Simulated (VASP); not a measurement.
# Ba (P-1) in VASP: a series of runs

Runs on Ba. Level: LDA. Tasks: single point.

All numbers are computed with VASP 6.6.1; they aren't measurements. Logs are shortened: lines on timing, memory, paths and dates and some standing lists are left out, and cuts for length are marked.

## (1) The cell of the first run

The typed cell holds 1 atom: a = 4.284 Å, b = 4.322 Å, c = 3.871 Å, α = 87.26°, β = 90.99°, γ = 118.76°.

## (2) Single point, LDA

INCAR

```
SYSTEM = Ba
ALGO = Normal
EDIFF = 1E-6
ENCUT = 500
GGA_COMPAT = .False.
ISIF = 2
ISMEAR = 1
LASPH = .True.
LCHARG = .True.
LELF = .True.
LREAL = .False.
LVHAR = .True.
LWAVE = .False.
NBANDS = 11
NELM = 120
PREC = Accurate
SIGMA = 0.1
```

KPOINTS

```
k-points
0
Gamma
  5 5 5
  0 0 0
```

POSCAR

```
Ba
1.0
    4.2837759199      0.0363704161     -0.0374421965
   -2.1103856304      3.7699924575      0.1025703830
   -0.0339864560      0.0878759736      3.8703291300
Ba
1
Direct
    0.0000000000      0.0000000000      0.0000000000
```

Potentials or basis: VASP PAW LDA potentials, release 64 (Ba_sv).

Started as:

```bash
$ cat potpaw_LDA.64/Ba_sv/POTCAR > POTCAR
$ mpirun -np 1 vasp_std > vasp.out
```

OUTCAR:

```text
SYSTEM = Ba
   EDIFF = 1E-6
   ENCUT = 500
   ISIF = 2
   ISMEAR = 1
   LASPH = .True.
   LREAL = .False.
   NELM = 120
   PREC = Accurate

 ion  position               nearest neighbor table
   1  0.000  0.000  0.000-

  LATTYP: Found a triclinic cell.
 ALAT       =     4.3217000500
 B/A-ratio  =     0.9912983055
 C/A-ratio  =     0.8958224197
 COS(alpha) =     0.0173225584
 COS(beta)  =     0.0478142580
 COS(gamma) =     0.4810883484

  Lattice vectors:

 A1 = (  -2.1103856304,   3.7699924575,   0.1025703830)
 A2 = (  -4.2837759199,  -0.0363704161,   0.0374421965)
 A3 = (  -0.0339864560,   0.0878759736,   3.8703291300)

Analysis of symmetry for initial positions (statically):
=====================================================================
 Subroutine PRICEL returns:
 Original cell was already a primitive cell.

 Routine SETGRP: Setting up the symmetry group for a
 triclinic supercell.

 Subroutine GETGRP returns: Found  2 space group operations
 (whereof  2 operations were pure point group operations)
 out of a pool of  2 trial point group operations.

The static configuration has the point symmetry S_2 .

Analysis of symmetry for dynamics (positions and initial velocities):
=====================================================================
 Subroutine PRICEL returns:
 Original cell was already a primitive cell.

 Routine SETGRP: Setting up the symmetry group for a
 triclinic supercell.

 Subroutine GETGRP returns: Found  2 space group operations
 (whereof  2 operations were pure point group operations)
 out of a pool of  2 trial point group operations.

The dynamic configuration has the point symmetry S_2 .

 Subroutine INISYM returns: Found  2 space group operations
 (whereof  2 operations are pure point group operations),
 and found     1 'primitive' translations

----------------------------------------------------------------------------------------

                                     Primitive cell

  volume of cell :      62.7655

  direct lattice vectors                    reciprocal lattice vectors
     4.283775920  0.036370416 -0.037442196     0.232326536  0.130077783 -0.000913296
    -2.110385630  3.769992457  0.102570383    -0.002295141  0.264131446 -0.006017269
    -0.033986456  0.087875974  3.870329130     0.002308390 -0.005741544  0.258526591

  length of vectors
     4.284093937  4.321700050  3.871475796     0.266264311  0.264209947  0.258600643

  position of ions in fractional coordinates (direct lattice)
     0.000000000  0.000000000  0.000000000

  ion indices of the primitive-cell ions
   primitive index   ion index
                 1           1

----------------------------------------------------------------------------------------

 KPOINTS: k-points

Automatic generation of k-mesh.
 Grid dimensions read from file:
 generate k-points for:    5    5    5

 Generating k-lattice:

  Cartesian coordinates                     Fractional coordinates (reciprocal lattice)
     0.046465307  0.026015557 -0.000182659     0.200000000 -0.000000000 -0.000000000
    -0.000459028  0.052826289 -0.001203454    -0.000000000  0.200000000 -0.000000000
     0.000461678 -0.001148309  0.051705318     0.000000000  0.000000000  0.200000000

  Length of vectors
     0.053252862  0.052841989  0.051720129

  Shift w.r.t. Gamma in fractional coordinates (k-lattice)
     0.000000000  0.000000000  0.000000000

 Subroutine IBZKPT returns following result:
 ===========================================

 Found     63 irreducible k-points:

 Following reciprocal coordinates:
            Coordinates               Weight
  0.000000  0.000000  0.000000      1.000000
  0.200000  0.000000 -0.000000      2.000000
  0.400000  0.000000 -0.000000      2.000000
  0.000000  0.200000 -0.000000      2.000000
  0.200000  0.200000 -0.000000      2.000000
  0.400000  0.200000 -0.000000      2.000000
[... 16 lines left out ...]
 -0.200000  0.200000  0.200000      2.000000
  0.000000  0.400000  0.200000      2.000000
 [... further k-points ...]
   k-points           NKPTS =     63   k-points in BZ     NKDIM =     63   number of bands    NBANDS=     11
   number of dos      NEDOS =    301   number of ions     NIONS =      1
   total plane-waves  NPLWV =  28672
   dimension x,y,z NGX =    32 NGY =   32 NGZ =   28
   dimension x,y,z NGXF=    64 NGYF=   64 NGZF=   56
   ions per type =               1
   NGX,Y,Z   is equivalent  to a cutoff of  12.42, 12.31, 12.02 a.u.
   NGXF,Y,Z  is equivalent  to a cutoff of  24.84, 24.62, 24.05 a.u.
 SYSTEM =  Ba
   PREC   = accura    normal or accurate (medium, high low for compatibility)
   ISTART =      0    job   : 0-new  1-cont  2-samecut
   ICHARG =      2    charge: 1-file 2-atom 10-const
   ISPIN  =      1    spin polarized calculation?
   LNONCOLLINEAR =      F non collinear calculations
   LSORBIT =      F    spin-orbit coupling
   LASPH  =      T    aspherical Exc in radial PAW
   ENCUT  =  500.0 eV  36.75 Ry    6.06 a.u.   7.81  7.88  7.06*2*pi/ulx,y,z
   NELM   =    120;   NELMIN=  2; NELMDL= -5     # of ELM steps
   EDIFF  = 0.1E-05   stopping-criterion for ELM
   LREAL  =      F    real-space projection
   EDIFFG = 0.1E-04   stopping-criterion for IOM
   NSW    =      0    number of steps for IOM
   IBRION =     -1    ionic relax: 0-MD 1-quasi-New 2-CG
   NFREE  =      0    steps in history (QN), initial steepest desc. (CG)
   ISIF   =      2    stress and relaxation
   ISYM   =      2    0-nonsym 1-usesym 2-fastsym
   POTIM  = 0.5000    time-step for ionic-motion
   TEBEG  =    0.0;   TEEND  =   0.0 temperature during run
   PSTRESS=    0.0 pullay stress
   NELECT =      10.0000    total number of electrons
   NUPDOWN=      -1.0000    fix difference up-down
   EMIN   =  10.00;   EMAX   =-10.00  energy-range for DOS
   EFERMI =   0.00;   METHOD = LEGACY
   ISMEAR =     1;   SIGMA  =   0.10  broadening in eV -4-tet -1-fermi 0-gaus
   EFERMI_NEDOS =   21; number of points for ismear=-14 and -15
   IALGO  =     38    algorithm
   IMIX   =      4    mixing-type and parameters
     AMIX     =   0.40;   BMIX     =  1.00
     AMIX_MAG =   1.60;   BMIX_MAG =  1.00
  volume/ion in A,a.u.               =      62.77       423.56
  Fermi-wavevector in a.u.,A,eV,Ry     =   0.887499  1.677130 10.716684  0.787654
  Thomas-Fermi vector in A             =   2.008805
   LORBIT       =      0    0 simple, 1 ext, 2 COOP (PROOUT), +10 PAW based schemes
   GGA     = CA    functional components
   LHFCALC =     F    Hartree Fock is set to
   AEXX    =    0.0000 exact exchange contribution
   IVDW    =     0    specifies the selected vdW correction
   LEPSILON=     F    determine dielectric tensor
   LRPA    =     F    only Hartree local field effects (RPA)
 non-spin polarized calculation
 Methfessel and Paxton  Order N= 1 SIGMA  =   0.10
  energy-cutoff  :      500.00
  volume of cell :       62.77
 maximum number of plane-waves:      1608
   NGX = 15   NGY = 15   NGZ = 15

 number of electron      10.0000001 magnetization

 Free energy of the ion-electron system (eV)
  ---------------------------------------------------
  ext. energy  EPLUGINS =         0.00000000
  ---------------------------------------------------
  free energy    TOTEN  =        -2.04535132 eV

  energy without entropy =       -2.04819087  energy(sigma->0) =       -2.04629784

 E-fermi :   1.5143     XC(G=0):  -7.6176

 val. band max:        1.4550025188   @ k =   0.0000   0.0000   0.0000
 cond. band min:       1.6111322887   @ k =  -0.0000  -0.4000   0.4000
 fundamental gap:      0.1561297699
 Fermi energy:         1.5143151387

 k-point     1 :       0.0000    0.0000    0.0000
  band No.  band energies     occupation
      1     -27.5738      2.00000
      2     -12.5262      2.00000
      3     -12.5102      2.00000
      4     -12.3801      2.00000
      5      -1.2617      2.00000
      6       1.4550      1.83381
      7       2.9354     -0.00000
      8       3.2291     -0.00000
      9       6.2655      0.00000
     10       6.3358      0.00000
     11       7.5166      0.00000

 k-point     2 :       0.2000    0.0000   -0.0000
  band No.  band energies     occupation
      1     -27.5599      2.00000
      2     -12.6930      2.00000
      3     -12.5565      2.00000
      4     -12.3632      2.00000
      5      -0.6423      2.00000
      6       1.6799     -0.04105
      7       2.3675     -0.00000
      8       3.7659      0.00000
      9       5.4437      0.00000
     10       6.1377      0.00000
     11       8.7078      0.00000

 k-point     3 :       0.4000    0.0000   -0.0000
  band No.  band energies     occupation
      1     -27.5373      2.00000
      2     -12.9582      2.00000
      3     -12.6167      2.00000
      4     -12.3356      2.00000
      5       0.3500      2.00000
      6       1.6453     -0.06893
      7       2.4146     -0.00000
      8       4.5997      0.00000
      9       5.4725      0.00000
     10       5.9267      0.00000
     11       7.3321      0.00000

 k-point     4 :       0.0000    0.2000   -0.0000
  band No.  band energies     occupation
      1     -27.5607      2.00000
      2     -12.6937      2.00000
      3     -12.5472      2.00000
      4     -12.3644      2.00000
      5      -0.6531      2.00000
      6       1.6657     -0.05404
      7       2.3331     -0.00000
      8       3.8369      0.00000
      9       5.4265      0.00000
     10       6.2009      0.00000
     11       8.6339      0.00000
[... 239 lines left out ...]
 k-point    22 :      -0.4000    0.2000    0.2000
  band No.  band energies     occupation
      1     -27.5146      2.00000
      2     -12.8454      2.00000
      3     -12.6390      2.00000
      4     -12.6185      2.00000
      5       0.7692      2.00000
      6       1.9948     -0.00000
      7       2.8273     -0.00000
      8       3.3843     -0.00000
      9       4.3478      0.00000
     10       5.5822      0.00000
     11       8.5825      0.00000

 k-point    23 :      -0.2000    0.2000    0.2000
  band No.  band energies     occupation
      1     -27.5333      2.00000
      2     -12.6796      2.00000
      3     -12.6454      2.00000
      4     -12.5388      2.00000
      5      -0.1306      2.00000
      6       2.3266     -0.00000
      7       2.7514     -0.00000
      8       3.7726      0.00000
      9       4.1252      0.00000
     10       4.8896      0.00000
     11       8.7348      0.00000

 k-point    24 :       0.0000    0.4000    0.2000
  band No.  band energies     occupation
      1     -27.5142      2.00000
      2     -12.9088      2.00000
      3     -12.6355      2.00000
      4     -12.5725      2.00000
      5       0.7372      2.00000
      6       1.7288     -0.00974
      7       2.7585     -0.00000
      8       4.2362      0.00000
      9       4.5669      0.00000
     10       5.7187      0.00000
     11       7.8394      0.00000

 [... further k-points ...]
[... 5 lines left out ...]
  --------------------------------------------------------------------------------------
  -------------------------------------------------------------------------------------
  Total       -0.5431588     -0.6423427     -0.2514306     -0.0366698      0.0560659     -0.0206510
  in kB      -13.8648827    -16.3966898     -6.4181154     -0.9360483      1.4311594     -0.5271448
  external PRESSURE =     -12.2265626 kB  Pullay stress =       0.0000000 kB

 VOLUME and BASIS-vectors are now :
 -----------------------------------------------------------------------------
  energy-cutoff  :      500.00
  volume of cell :       62.77
      direct lattice vectors                 reciprocal lattice vectors
     4.283775920  0.036370416 -0.037442196     0.232326536  0.130077783 -0.000913296
    -2.110385630  3.769992457  0.102570383    -0.002295141  0.264131446 -0.006017269
    -0.033986456  0.087875974  3.870329130     0.002308390 -0.005741544  0.258526591

 POSITION                                       TOTAL-FORCE (eV/Angst)
 -----------------------------------------------------------------------------------
      0.00000      0.00000      0.00000         0.000000      0.000000      0.000000
 -----------------------------------------------------------------------------------
    total drift:                               -0.000000     -0.000000     -0.000000

  FREE ENERGIE OF THE ION-ELECTRON SYSTEM (eV)
  ---------------------------------------------------
  free  energy   TOTEN  =        -2.0453513234 eV

  energy  without entropy=       -2.0481908671  energy(sigma->0) =       -2.04629784
```

Wall time 22 s (1 thread of Intel Xeon 8481C, shared host); peak memory 0.17 GiB.

What came out:

| Item | Value |
| --- | --- |
| Free energy | -2.0454 eV |
| Pressure | -1.2 GPa |
| Band gap on the k mesh | zero (filled and empty bands touch) |

Caveat: spin-orbit coupling is left out, which moves the levels of the heavy elements.

## (3) Single point, LDA

This run uses another cell than the first one, of 62.45 Å³/atom.

INCAR

```
  ALGO = Normal
  EDIFF = 1E-6
  ENCUT = 500
  GGA_COMPAT = False
  ISIF = 2
  ISMEAR = 1
  LASPH = True
  LCHARG = True
  LELF = True
  LREAL = False
  LVHAR = True
  LWAVE = False
  NBANDS = 11
  NELM = 120
  PREC = Accurate
  SIGMA = 0.1
```

KPOINTS

```
k-points
0
Gamma
  5 5 5
```

POSCAR

```
Ba
1.0
    4.2766600000      0.0363100000     -0.0373800000
   -2.1068800000      3.7637300000      0.1024000000
   -0.0339300000      0.0877300000      3.8639000000
Ba
1
Direct
    0.0000000000      0.0000000000      0.0000000000
```

Potentials or basis: VASP PAW LDA potentials, release 64 (Ba_sv).

Started as:

```bash
$ cat potpaw_LDA.64/Ba_sv/POTCAR > POTCAR
$ mpirun -np 1 vasp_std > vasp.out
```

It took 13 s on 1 thread of Intel Xeon 8481C, shared host; peak memory 0.17 GiB.

It converged, with:

```
Free energy            : -2.0477 eV
Pressure               : -1.2 GPa
Band gap on the k mesh : zero (filled and empty bands touch)
```

Stress tensor (GPa, compression positive):
```
-1.35 -0.09 -0.05
-0.09 -1.61  0.14
-0.05  0.14 -0.61
```

Levels at points of the mesh, in eV from the Fermi level:
```csv
k point,band 2,band 3,band 4,band 5,band 6,band 7,band 8,band 9
"(0.00, 0.00, 0.00)",-14.03,-14.02,-13.88,-2.78,-0.06,1.42,1.72,4.77
```

Caveat: spin-orbit coupling is left out, which moves the levels of the heavy elements.

The gap in the log of VASP goes by the Fermi energy; the results here count the filled bands.